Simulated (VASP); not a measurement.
A run of VASP 6.6.1:

INCAR

```
PREC     = Accurate       # precision mode
ENCUT    = 520            # plane-wave cutoff, eV
EDIFF    = 1E-6           # SCF threshold, eV
ISMEAR   = 0              # smearing method
SIGMA    = 0.15           # smearing width, eV
LREAL    = F              # projectors in reciprocal space
LASPH    = T              # aspherical terms in the spheres
NELM     = 100            # most SCF steps
ALGO     = Normal         # electronic algorithm
ISIF     = 2              # what is computed and relaxed
LWAVE    = F              # write WAVECAR
LCHARG   = F              # write CHGCAR
GGA      = CA             # functional
NBANDS   = 13             # bands
```

The input KPOINTS:

```
regular mesh
0
Gamma
  22 22 22
```

Contents of POSCAR:

```
O
1.0
    0.0000000000      1.6450676493      3.5962828855
    1.6344475399      0.0000000000      3.5962828855
    1.6344475399      1.6450676493      0.0000000000
O
2
Direct
    0.0808467867      0.0808467867      0.9191532133
    0.9191532133      0.9191532133      0.0808467867
```

Potentials or basis: VASP PAW LDA potentials, release 64 (O).

Command:

```sh
$ cat potpaw_LDA.64/O/POTCAR > POTCAR
$ mpirun -np 1 vasp_std > vasp.out
```

Hardware: 1 thread of Intel(R) Xeon(R) 6975P-C (Granite Rapids) (shared host).

Q: Estimate the wall time of this run.

A: Run time: 2.6 min on 1 thread of Intel(R) Xeon(R) 6975P-C (Granite Rapids) (shared host), peak memory 0.37 GiB. Counts: scf iterations 11, k points 1530.
